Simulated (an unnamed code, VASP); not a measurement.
## Two plane-wave programs on GaSb

The input POSCAR:

```
GaSb
1.0
    0.1199694263      3.0632130724      3.0632130724
    3.0632130724      0.1199694263      3.0632130724
    3.0632130724      3.0632130724      0.1199694263
Ga Sb
1 1
Direct
    0.0028378927      0.0028378927      0.0028378927
    0.2471621073      0.2471621073      0.2471621073
```

File INCAR.step1:

```
SYSTEM = GaSb
  ALGO = Normal
  EDIFF = 1E-4
  ENCUT = 520
  GGA = PE
  GGA_COMPAT = .FALSE.
  ISMEAR = -1
  LASPH = .TRUE.
  LCHARG = .FALSE.
  LNONCOLLINEAR = .TRUE.
  LREAL = .FALSE.
  LSORBIT = .TRUE.
  LWAVE = .TRUE.
  MAGMOM = 0 0 0 0 0 0
  NBANDS = 30
  NELM = 150
  PREC = Accurate
  SIGMA = 0.02
```

File INCAR.step2:

```
SYSTEM = GaSb
  ALGO = Normal
  EDIFF = 1E-7
  ENCUT = 520
  GGA_COMPAT = .FALSE.
  ISIF = 2
  ISMEAR = -1
  ISTART = 1
  LASPH = .TRUE.
  LCHARG = .FALSE.
  LMIXTAU = .TRUE.
  LNONCOLLINEAR = .TRUE.
  LORBIT = 11
  LORBMOM = .TRUE.
  LREAL = .FALSE.
  LSORBIT = .TRUE.
  LWAVE = .FALSE.
  MAGMOM = 0 0 0 0 0 0
  METAGGA = R2SCAN
  NBANDS = 30
  NELM = 150
  PREC = Accurate
  SIGMA = 0.02
```

Contents of KPOINTS:

```
k-points
0
G
  8 8 8
  0 0 0
```

Input for the unnamed code:

```yaml
crystal:
  lattice:
    - [0.1199694263, 3.0632130724, 3.0632130724]
    - [3.0632130724, 0.1199694263, 3.0632130724]
    - [3.0632130724, 3.0632130724, 0.1199694263]
  atoms:
    - { symbol: Ga, position: [0.0028378927, 0.0028378927, 0.0028378927] }
    - { symbol: Sb, position: [0.2471621073, 0.2471621073, 0.2471621073] }
kpoints:
  mp_grid: { grid: [8, 8, 8] }
  band_path:
    path:
      - [0.0, 0.0, 0.0]
      - [-0.5, -0.5, 0.0]
      - [-0.375, -0.375, 0.25]
      - [-0.375, 0.0, 0.375]
      - [0.0, 0.0, 0.5]
      - [-0.5, -0.25, 0.25]
    npoints: 1
hamiltonian:
  xc: r2scan
scf:
  occupations: { method: fermi_dirac, width: 0.02 }
  n_extra_bands: 8
magnetization:
  noncollinear: true
  spin_orbit: true
output:
  forces: true
  stress: true
  eigenvalues: true
  write_density: true
  write_potential: true
  elf: true
  volumetric_format: npy
```

Change from the starting cell: epitaxial_111 strain -4.0%.

Alike in both runs: task single point; functional r2SCAN; k mesh 8 × 8 × 8; occupations fermi-dirac, width 0.02 eV; non-collinear spin, spin-orbit coupling.

|  | VASP | unnamed code |
| --- | --- | --- |
| version | VASP 6.6.1 | unnamed code |
| potentials or method | VASP PAW PBE potentials, release 64 (Ga_d, Sb) | plane waves, PAW |
| plane-wave cutoff (eV) | 520 | 500 |
| valence electrons in the cell | 18 | 28 |

The unnamed code gave:

- pressure (GPa): 3.9
- traceless stress, the component that is largest in VASP (GPa): -1.97
- rms of the force components (eV/Å): 0.007

Q: Which values does VASP return?

A: Pressure (GPa): 4.1; traceless stress, the component that is largest in VASP (GPa): -1.96; rms of the force components (eV/Å): 0.008.

VASP's potentials were made for PBE, not for r2SCAN. Atom by atom the forces differ by 0.002 eV/Å (rms over components). VASP's potentials hold 18 valence electrons a cell and the unnamed code's 28, so a difference there can come from the potentials and not from the codes.

Time and hardware:

|  | unnamed code | VASP |
| --- | --- | --- |
| wall time | 8.6 s | not given |
| run on | 2 threads | 1 core |
| processor | AMD EPYC 7R13 (Zen 3) | AMD EPYC 7R13 |
| GPUs | 1 NVIDIA H100 GPU | none |
| launch command | not recorded | `mpirun -np 1 vasp_ncl > vasp.out` |

Each run was timed once on a host shared with other jobs, which can slow it. A time includes anything else that the run computed. The unnamed code was a development build. These times show the scale of the cost.
